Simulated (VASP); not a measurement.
# SiC (P1) in VASP: relaxation of cell and atoms with PBE

Aim: the relaxation of cell and atoms of SiC with PBE.

Everything below comes from runs of VASP 6.6.1. Logs are shortened: lines on timing, memory, paths and dates and some standing lists are left out, and cuts for length are marked.

## Step 1: The cell of the first run

The typed cell holds 8 atoms: a = 3.131 Å, b = 5.023 Å, c = 5.369 Å, α = 88.76°, β = 90.20°, γ = 89.45°.

## Step 2: Relaxation of cell and atoms, PBE

INCAR

```
SYSTEM = SiC
PREC = Accurate
ENCUT = 600
EDIFF = 1E-7
ISMEAR = 0
SIGMA = 0.1
LREAL = .FALSE.
LASPH = .TRUE.
NELM = 80
ALGO = Normal
ISIF = 3
LWAVE = .FALSE.
LCHARG = .FALSE.
GGA = PE
IBRION = 2
NSW = 80
EDIFFG = -0.025
```

KPOINTS

```
regular mesh
0
G
  4 4 4
  0 0 0
```

POSCAR

```
SiC
1.0
   -3.1306263145      0.0056452683     -0.0149651799
   -0.0245606522     -0.0545938054     -5.0231403747
    0.0097778914     -5.3687318333     -0.0576163898
Si C
4 4
Direct
    0.5545999543      0.4951249113      0.8623133427
    0.0256517259      0.4956363643      0.3392485094
    1.0379080469      0.9747282942      0.6878321803
    0.4836761950      1.0184935370      0.1864150860
    0.4550998997      0.0631341266      0.8244198590
    0.0100634260      0.1368679712      0.2946801678
    0.9391576823      0.6457445584      0.6546435391
    0.4938430700      0.6302702769      0.1504473156
```

Potentials or basis: VASP PAW PBE potentials, release 64 (Si, C).

On the command line:

```console
> cat potpaw_PBE.64/Si/POTCAR potpaw_PBE.64/C/POTCAR > POTCAR
> mpirun -np 1 vasp_std > vasp.out
```

OUTCAR:

```text
SYSTEM = SiC
   PREC = Accurate
   ENCUT = 600
   EDIFF = 1E-7
   ISMEAR = 0
   LREAL = .FALSE.
   LASPH = .TRUE.
   NELM = 80
   ISIF = 3
   GGA = PE
   IBRION = 2
   NSW = 80
   EDIFFG = -0.025

 ion  position               nearest neighbor table
   1  0.555  0.495  0.862-   8 1.71   7 1.80   5 2.21   7 2.33   4 2.94   2 2.95   3 2.99   3 3.02
                             2 3.05
   2  0.026  0.496  0.339-   6 1.82   7 1.89   8 1.91   8 2.05   4 2.92   1 2.95   1 3.05   4 3.07
                             3 3.08   4 3.10
   3  0.038  0.975  0.688-   5 1.57   7 1.70   5 2.02   6 2.25   1 2.99   1 3.02   4 3.03   4 3.04
                             2 3.08
   4  0.484  0.018  0.186-   6 1.70   6 1.85   5 1.95   8 1.96   2 2.92   1 2.94   3 3.03   3 3.04
                             2 3.07   2 3.10
   5  0.455  0.063  0.824-   3 1.57   4 1.95   3 2.02   1 2.21
   6  0.010  0.137  0.295-   4 1.70   2 1.82   4 1.85   3 2.25
   7  0.939  0.646  0.655-   3 1.70   1 1.80   2 1.89   1 2.33
   8  0.494  0.630  0.150-   1 1.71   2 1.91   4 1.96   2 2.05

  LATTYP: Found a triclinic cell.
 ALAT       =     5.8934787203
 B/A-ratio  =     0.5312087006
 C/A-ratio  =     0.9110154033
 COS(alpha) =     0.0035729465
 COS(beta)  =     0.0202997105
 COS(gamma) =     0.5229837712

  Lattice vectors:

 A1 = (   3.1060656623,  -0.0602390737,  -5.0081751948)
 A2 = (   3.1306263145,  -0.0056452683,   0.0149651799)
 A3 = (   0.0097778914,  -5.3687318333,  -0.0576163898)

Analysis of symmetry for initial positions (statically):
=====================================================================
 Subroutine PRICEL returns:
 Original cell was already a primitive cell.

 Routine SETGRP: Setting up the symmetry group for a
 triclinic supercell.

 Subroutine GETGRP returns: Found  1 space group operations
 (whereof  1 operations were pure point group operations)
 out of a pool of  2 trial point group operations.

The static configuration has the point symmetry C_1 .

Analysis of symmetry for dynamics (positions and initial velocities):
=====================================================================
 Subroutine PRICEL returns:
 Original cell was already a primitive cell.

 Routine SETGRP: Setting up the symmetry group for a
 triclinic supercell.

 Subroutine GETGRP returns: Found  1 space group operations
 (whereof  1 operations were pure point group operations)
 out of a pool of  2 trial point group operations.

The dynamic configuration has the point symmetry C_1 .

 Subroutine INISYM returns: Found  1 space group operations
 (whereof  1 operations are pure point group operations),
[... 132 lines left out ...]
   LORBIT       =      0    0 simple, 1 ext, 2 COOP (PROOUT), +10 PAW based schemes
   GGA     = PE    functional components
   LHFCALC =     F    Hartree Fock is set to
   AEXX    =    0.0000 exact exchange contribution
   IVDW    =     0    specifies the selected vdW correction
   LEPSILON=     F    determine dielectric tensor
   LRPA    =     F    only Hartree local field effects (RPA)
 conjugate gradient relaxation of ions
 non-spin polarized calculation
 Gauss-broadening in eV      SIGMA  =   0.10
  energy-cutoff  :      600.00
  volume of cell :       84.41
 maximum number of plane-waves:      2846
 NGX is ok and might be reduce to    28

--------------------------------------- Ionic step        1  -------------------------------------------

 number of electron      32.0000000 magnetization

 Free energy of the ion-electron system (eV)
  ---------------------------------------------------
  ext. energy  EPLUGINS =         0.00000000
  ---------------------------------------------------
  free energy    TOTEN  =       -55.33271487 eV

  energy without entropy =      -55.33271487  energy(sigma->0) =      -55.33271487

------------------------ aborting loop because EDIFF is reached ----------------------------------------

  FORCE on cell =-STRESS in cart. coord.  units (eV):
  Direction    XX          YY          ZZ          XY          YZ          ZX
  --------------------------------------------------------------------------------------
  -------------------------------------------------------------------------------------
  Total        9.0912931      4.6192095      9.1442676      2.6763325      2.9863202      1.7586943
  in kB      172.5521206     87.6722803    173.5575738     50.7966083     56.6801533     33.3798977
  external PRESSURE =     144.5939916 kB  Pullay stress =       0.0000000 kB
[... 107 lines left out ...]
  FREE ENERGIE OF THE ION-ELECTRON SYSTEM (eV)
  ---------------------------------------------------
  free  energy   TOTEN  =       -58.7062868312 eV

  energy  without entropy=      -58.7062868312  energy(sigma->0) =      -58.70628683

[... ionic steps 4 to 12 ...]

--------------------------------------- Ionic step       13  -------------------------------------------

 number of electron      31.9999999 magnetization

------------------------ aborting loop because EDIFF is reached ----------------------------------------
[... 79 lines left out ...]
--------------------------------------- Ionic step       15  -------------------------------------------

 number of electron      31.9999999 magnetization

 Free energy of the ion-electron system (eV)
  ---------------------------------------------------
  ext. energy  EPLUGINS =         0.00000000
  ---------------------------------------------------
  free energy    TOTEN  =       -60.14038418 eV

  energy without entropy =      -60.14038418  energy(sigma->0) =      -60.14038418

 E-fermi :   8.5644     XC(G=0): -11.2815

 val. band max:        8.1075333021   @ k =   0.0000   0.0000   0.0000
 cond. band min:      10.6407277089   @ k =   0.2500   0.0000  -0.0000
 fundamental gap:      2.5331944068
 Fermi energy:         8.5644466139

 k-point     1 :       0.0000    0.0000    0.0000
  band No.  band energies     occupation
      1      -7.3548      2.00000
      2      -4.0733      2.00000
      3      -3.8363      2.00000
      4      -2.6104      2.00000
      5      -0.5115      2.00000
      6       0.3773      2.00000
[... 565 lines left out ...]
     20      13.5806      0.00000
     21      14.5168      0.00000

 [... further k-points ...]

------------------------ aborting loop because EDIFF is reached ----------------------------------------

  FORCE on cell =-STRESS in cart. coord.  units (eV):
  Direction    XX          YY          ZZ          XY          YZ          ZX
  --------------------------------------------------------------------------------------
  -------------------------------------------------------------------------------------
  Total       -0.0363490     -0.0103204     -0.0325226     -0.0019718      0.0006052     -0.0076651
  in kB       -0.6934264     -0.1968823     -0.6204306     -0.0376163      0.0115450     -0.1462262
  external PRESSURE =      -0.5035798 kB  Pullay stress =       0.0000000 kB
[... 23 lines left out ...]
  FREE ENERGIE OF THE ION-ELECTRON SYSTEM (eV)
  ---------------------------------------------------
  free  energy   TOTEN  =       -60.1403841773 eV

  energy  without entropy=      -60.1403841773  energy(sigma->0) =      -60.14038418

 reached required accuracy - stopping structural energy minimisation
```

OSZICAR:

```text
N       E                     dE             d eps       ncg     rms          rms(c)
DAV:   1     0.106435401765E+03    0.10644E+03   -0.16175E+04  1512   0.154E+03
DAV:   2    -0.553888112873E+02   -0.16182E+03   -0.15298E+03  2054   0.239E+02
DAV:   3    -0.642577261432E+02   -0.88689E+01   -0.87939E+01  1880   0.565E+01
DAV:   4    -0.644194427857E+02   -0.16172E+00   -0.16119E+00  1927   0.854E+00
[... 149 lines left out ...]
DAV:   2    -0.601403994314E+02   -0.23812E-05   -0.42347E-04  1899   0.134E-01    0.242E-02
DAV:   3    -0.601403849913E+02    0.14440E-04   -0.34833E-05  1857   0.431E-02    0.888E-03
DAV:   4    -0.601403844655E+02    0.52587E-06   -0.11288E-05  1867   0.205E-02    0.471E-03
DAV:   5    -0.601403842350E+02    0.23042E-06   -0.89515E-07  1931   0.647E-03    0.213E-03
DAV:   6    -0.601403841773E+02    0.57702E-07   -0.14946E-07  1279   0.273E-03
  15 F= -.60140384E+02 E0= -.60140384E+02  d E =-.172580E-03
```

CONTCAR:

```text
SiC
   1.00000000000000
    -3.0973772774037860    0.0001358274093840   -0.0006547716213792
     0.0007189172948185    0.0008394281982571   -5.0701867587178766
    -0.0002127522950087   -5.3479111771890153   -0.0010077221029579
  Si              C
     4     4
Direct
     0.4995979407092573    0.4955644611004577    0.8335424944843370
     0.0001730824623576    0.4955303104819394    0.3335670638473094
     0.9997970793025170    0.9955810241982563    0.6665283597311038
     0.5004078661724096    0.9955436484219492    0.1664383957948210
     0.4996225522980153    0.1194648555344950    0.8326309566841805
     0.0006194072036611    0.1194776053651959    0.3326020582433509
     0.9996006458052759    0.6194470959926162    0.6673404300558461
     0.5001814261465083    0.6193910388050783    0.1673502410590497

  0.00000000E+00  0.00000000E+00  0.00000000E+00
  0.00000000E+00  0.00000000E+00  0.00000000E+00
  0.00000000E+00  0.00000000E+00  0.00000000E+00
  0.00000000E+00  0.00000000E+00  0.00000000E+00
  0.00000000E+00  0.00000000E+00  0.00000000E+00
  0.00000000E+00  0.00000000E+00  0.00000000E+00
  0.00000000E+00  0.00000000E+00  0.00000000E+00
  0.00000000E+00  0.00000000E+00  0.00000000E+00
```

It took 14 min on 1 thread of AMD EPYC 7R13 (Zen 3), shared host; peak memory 0.22 GiB.

What came out:

```yaml
Free_energy: -60.1404 eV
Relaxed_volume: 10.50 Å³/atom
Relaxed_cell: a = 3.097 Å, b = 5.070 Å, c = 5.348 Å, α = 90.00°, β = 90.00°, γ = 90.00°
Space_group_after_relaxing_to_0.1_Å: P6_3mc (No. 186)
Energy_gained_by_relaxing: 601.0 meV/atom
Ionic_steps: 15
Pressure_after_relaxing: -0.1 GPa
Largest_force_after_relaxing: 0.023 eV/Å
Band_gap_on_the_k_mesh: 2.53 eV (least direct gap 2.69 eV)
```

Forces on the atoms (eV/Å):
```
Si  -0.006  0.006 -0.001
Si   0.001  0.011 -0.003
Si   0.003  0.008  0.001
Si  -0.002 -0.010  0.000
C   -0.014 -0.006  0.001
C    0.019 -0.011  0.007
C   -0.004  0.000 -0.001
C    0.003  0.002 -0.006
```

The path:
```tsv
step	energy change (eV)	largest force (eV/Å)	pressure (GPa)	volume (Å³)
1	0.0000	12.5053	14.46	84.41
2	-1.4782	3.8243	-11.00	96.51
3	-3.3736	3.2386	-8.05	89.64
4	-3.3806	3.1905	-7.80	89.47
5	-4.4713	1.6904	-0.96	84.74
6	-4.4733	1.5828	-1.42	84.92
7	-4.7558	1.0511	2.39	83.10
8	-4.7671	0.7845	1.58	83.38
9	-4.7961	0.2944	-0.90	84.33
10	-4.7991	0.1919	-0.36	84.11
11	-4.8051	0.1087	-0.06	83.99
12	-4.8055	0.1446	0.06	83.94
13	-4.8075	0.0428	0.06	83.94
14	-4.8075	0.0462	0.07	83.94
15	-4.8077	0.0234	-0.05	83.99
```

Final structure:
```
Si C
1.0
    -3.09738    0.00014   -0.00065
     0.00072    0.00084   -5.07019
    -0.00021   -5.34791   -0.00101
Si C
4 4
Direct
  0.49960 0.49556 0.83354
  0.00017 0.49553 0.33357
  0.99980 0.99558 0.66653
  0.50041 0.99554 0.16644
  0.49962 0.11946 0.83263
  0.00062 0.11948 0.33260
  0.99960 0.61945 0.66734
  0.50018 0.61939 0.16735
```

Caveat: the k points lie up to 0.51 Å⁻¹ apart in the final cell. A k mesh can miss the band edges.
